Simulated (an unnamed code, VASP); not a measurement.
# One calculation of Al5Ni2Pd3, two programs

```
Al Ni Pd
1.0
     2.98125    0.00000    0.00000
     0.00000    2.98125    0.00000
     0.00000    0.00000   15.28689
Al Ni Pd
5 2 3
Direct
  0.00000 0.00000 0.71190
  0.00000 0.00000 0.89417
  0.00000 0.00000 0.10583
  0.00000 0.00000 0.28810
  0.00000 0.00000 0.50000
  0.50000 0.50000 0.80351
  0.50000 0.50000 0.19649
  0.50000 0.50000 0.00000
  0.50000 0.50000 0.39464
  0.50000 0.50000 0.60536
```

Alike in both runs: functional PBE; k mesh 12 × 12 × 4; occupations gaussian, width 0.1 eV; no spin polarisation.

The unnamed code relaxed the structure, and its values are those at the end. VASP's run is a single point on that final structure, the one shown.

|  | VASP | unnamed code |
| --- | --- | --- |
| version | VASP 6.6.1 | unnamed code |
| potentials or method | VASP PAW PBE potentials, release 64 (Al, Ni, Pd) | scalar-relativistic, plane waves, PAW |
| plane-wave cutoff (eV) | 600 | 420 |
| valence electrons in the cell | 65 | 105 |

|  | VASP | unnamed code | unnamed code less VASP |
| --- | --- | --- | --- |
| gap on the k mesh at the Fermi level (eV) | none | none | - |
| pressure (GPa) | -0.1 | 0.0 | +0.09 |

A gap of «none» marks a metal or a gap that the smearing closes. VASP's potentials hold 65 valence electrons a cell and the unnamed code's 105, so a difference there can come from the potentials and not from the codes.

How long it took:

- unnamed code: 162 s of wall time on 4 threads of an Intel Xeon at 2.5 GHz (Skylake/Cascade Lake), started by `dft run input.yaml --threads 4 --pin off --max-ram 8192MiB --backend cpu --events-out ev --progress --plain --runs-dir out`.

Each run was timed once on a shared host, so it is rough. The unnamed code's time covers its whole relaxation, of 6 steps. The unnamed code was a development build. These times show the scale of the cost.
